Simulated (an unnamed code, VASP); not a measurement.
**Two plane-wave programs on Hf**

```
Hf
1.0
     3.09123    0.00000    0.00000
    -1.54562    2.67709    0.00000
     0.00000    0.00000   21.90692
Hf
3
Direct
  0.66667 0.33333 0.31953
  0.33333 0.66667 0.43039
  0.66667 0.33333 0.54891
```

Alike in both runs: task single point; functional PBE; dispersion D3(BJ); k mesh 12 × 12 × 1; occupations methfessel-paxton of order 1, width 0.1 eV; no spin polarisation.

|  | VASP | unnamed code |
| --- | --- | --- |
| version | VASP 6.6.1 | unnamed code |
| potentials or method | VASP PAW PBE potentials, release 64 (Hf_pv) | scalar-relativistic, plane waves, PAW |
| plane-wave cutoff (eV) | 400 | 420 |
| valence electrons in the cell | 30 | 78 |

The unnamed code gave:

* gap on the k mesh at the Fermi level (eV): none
* rms of the force components (eV/Å): 0.194

What did VASP give for the same quantities?

gap on the k mesh at the Fermi level (eV): none; rms of the force components (eV/Å): 0.193.

Atom by atom the forces differ by 0.019 eV/Å (rms over components). A gap of «none» marks a metal or a gap that the smearing closes. VASP's potentials hold 30 valence electrons a cell and the unnamed code's 78, so a difference there can come from the potentials and not from the codes. The unnamed code's warnings: xc potential rough in thin density.

Neither program's run includes spin-orbit coupling.

Run times:

|  | VASP | unnamed code |
| --- | --- | --- |
| wall time | not given | 7.6 s |
| run on | 1 core | 2 threads |
| processor | Intel Xeon 8259CL | Intel Xeon Platinum 8375C (Ice Lake) |
| launch command | `mpirun -np 1 vasp_std > vasp.out` | `dft run input.yaml --threads 2 --pin off --max-ram 5120MiB --backend cpu --events-out ev --progress --plain --runs-dir out` |

Each run was timed once on a host shared with other jobs, which can slow it. A time includes anything else that the run computed. The unnamed code was a development build. These times show the scale of the cost.
